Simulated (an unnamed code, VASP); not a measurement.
**NiRu: VASP beside the unnamed code**

INCAR

```
SYSTEM = NiRu
PREC = Accurate ; ENCUT = 520
EDIFF = 1E-7 ; ISMEAR = 0
SIGMA = 0.1 ; LREAL = .FALSE.
LASPH = .TRUE. ; NELM = 150
ALGO = Normal ; ISIF = 2
LWAVE = .FALSE. ; LCHARG = .FALSE.
ISPIN = 2 ; MAGMOM = 1 -1 0 0
LORBIT = 11 ; LMAXMIX = 4
GGA = PE ; NBANDS = 36
```

The input KPOINTS:

```
Automatic mesh
0
G
  16 16 6
  0 0 0
```

File POSCAR:

```
NiRu
1.0
    2.5967929164      0.0000000000      0.0000000000
    0.0000000000      2.5967929164      0.0000000000
    0.0000000000      0.0000000000      7.3530210452
Ni Ru
2 2
Direct
    1.0000000000      0.0000000000      0.0000000000
    1.0000000000      0.0000000000      0.5000000000
    0.5000000000      0.5000000000      0.2500000000
    0.5000000000      0.5000000000      0.7500000000
```

Input for the unnamed code:

```yaml
crystal:
  lattice:
    - [2.5967929164, 0.0, 0.0]
    - [0.0, 2.5967929164, 0.0]
    - [0.0, 0.0, 7.3530210452]
  atoms:
    - { symbol: Ni, position: [1.0, 0.0, 0.0], spin: 1.0 }
    - { symbol: Ru, position: [0.5, 0.5, 0.25] }
    - { symbol: Ni, position: [1.0, 0.0, 0.5], spin: -1.0 }
    - { symbol: Ru, position: [0.5, 0.5, 0.75] }
basis:
  ecutwfc: 420
kpoints:
  mp_grid: { grid: [16, 16, 6] }
hamiltonian:
  xc: pbe
scf:
  occupations: { method: gaussian, width: 0.1 }
  lower_state_search: "off"
output:
  forces: true
  stress: true
  eigenvalues: true
  populations: true
magnetization:
  spin_polarized: true
```

Alike in both runs: task single point; functional PBE; k mesh 16 × 16 × 6; occupations gaussian, width 0.1 eV; collinear spin.

|  | VASP | unnamed code |
| --- | --- | --- |
| version | VASP 6.6.1 | unnamed code |
| potentials or method | VASP PAW PBE potentials, release 64 (Ni, Ru_pv) | scalar-relativistic, plane waves, PAW |
| plane-wave cutoff (eV) | 520 | 420 |
| valence electrons in the cell | 48 | 68 |

```csv
,VASP,unnamed code,unnamed code less VASP
gap on the k mesh at the Fermi level (eV),none,none,-
pressure (GPa),-0.2,0.0,+0.15
net moment per atom (μB),0.00,0.00,0.000
```

A gap of «none» marks a metal or a gap that the smearing closes. VASP's potentials hold 48 valence electrons a cell and the unnamed code's 68, so a difference there can come from the potentials and not from the codes. The unnamed code's warnings: seeded moment not kept.

How long it took:

- unnamed code: 21 s of wall time on 1 thread of an Intel Xeon 6975P-C (Granite Rapids), started by `dft run input.yaml --threads 1 --pin off --max-ram 2560MiB --backend cpu --events-out ev --progress --plain --runs-dir out`.

Each run was timed once on a host shared with other jobs, which can slow it. A time includes anything else that the run computed. The unnamed code was a development build. These times show the scale of the cost.
